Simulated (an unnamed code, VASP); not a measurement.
**Two plane-wave programs on TiO2**

```
Ti O
1.0
     2.68476   -2.68476   -0.02016
     2.68476    2.68476   -0.02016
    -2.64856    0.00000    4.85010
Ti O
2 4
Direct
  0.12496 0.87472 0.25000
  0.87504 0.12528 0.75000
  0.33030 0.08197 0.66227
  0.66970 0.91803 0.33773
  0.91898 0.66228 0.83773
  0.08102 0.33772 0.16227
```

Change from the starting cell: mode 17 (642.7 1/cm) frozen in, largest displacement +0.025 Å.

Alike in both runs: task single point; functional r2SCAN; k mesh 6 × 6 × 6; occupations gaussian, width 0.05 eV; no spin polarisation; Hubbard terms Ti d U = 4.0 eV.

|  | VASP | unnamed code |
| --- | --- | --- |
| version | VASP 6.6.1 | unnamed code |
| potentials or method | VASP PAW PBE potentials, release 64 (Ti_sv, O) | scalar-relativistic, plane waves, PAW |
| plane-wave cutoff (eV) | 520 | 500 |
| valence electrons in the cell | 48 | 48 |

|  | VASP | unnamed code | unnamed code less VASP |
| --- | --- | --- | --- |
| gap on the k mesh at the Fermi level (eV) | 3.23 | 3.15 | -0.083 |
| least direct gap on the mesh (eV) | 3.53 | 3.43 | -0.099 |
| pressure (GPa) | 5.1 | 0.1 | -4.97 |
| traceless stress, the component that is largest in VASP (GPa) | -0.76 | 0.01 | +0.763 |
| rms of the force components (eV/Å) | 0.266 | 0.208 | -0.0584 |

VASP's potentials were made for PBE, not for r2SCAN. The programs project onto different local orbitals, so the same U acts differently, and such runs can settle in different states. Atom by atom the forces differ by 0.097 eV/Å (rms over components).

Run times:

- unnamed code: 21 s of wall time on 2 threads of an Arm Neoverse V2, started by `dft run input.yaml --threads 2 --pin off --max-ram 5120MiB --backend cpu --events-out ev --progress --plain --runs-dir out`.

Each time is that of a single run on a host shared with other jobs, which can slow it. A time includes anything else that the run computed. The unnamed code was a development build. These times show the scale of the cost.
